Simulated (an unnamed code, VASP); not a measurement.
# One calculation of K, two programs

```
K
1.0
     3.94816    0.00000    0.00000
     0.00000    3.94816    0.00000
     0.00000    0.00000    4.86374
K
1
Direct
  0.00000 0.00000 0.00000
```

Alike in both runs: task single point; functional r2SCAN; k mesh 12 × 12 × 12; occupations gaussian, width 0.15 eV; no spin polarisation.

|  | VASP | unnamed code |
| --- | --- | --- |
| version | VASP 6.6.1 | unnamed code |
| potentials or method | VASP PAW PBE potentials, release 64 (K_sv) | scalar-relativistic, plane waves, PAW |
| plane-wave cutoff (eV) | 520 | 500 |
| valence electrons in the cell | 9 | 9 |

The unnamed code gave:

```
gap on the k mesh at the Fermi level (eV)                     : none
pressure (GPa)                                                : 0.3
traceless stress, the component that is largest in VASP (GPa) : -1.43
```

**Question.** Which values does VASP return?

**Answer.** gap on the k mesh at the Fermi level (eV): none; pressure (GPa): 0.3; traceless stress, the component that is largest in VASP (GPa): -1.44.

VASP's potentials were made for PBE, not for r2SCAN. A gap of «none» marks a metal or a gap that the smearing closes.

Cost of the runs:

- unnamed code: 4.1 s of wall time on 1 thread of an AMD EPYC 9R45 (Zen 5), started by `dft run input.yaml --threads 1 --pin off --max-ram 2048MiB --backend cpu --events-out ev --progress --plain --runs-dir out`.

Each run was timed once on a host shared with other jobs, which can slow it. A run may also have computed things that aren't shown. The unnamed code was a development build.
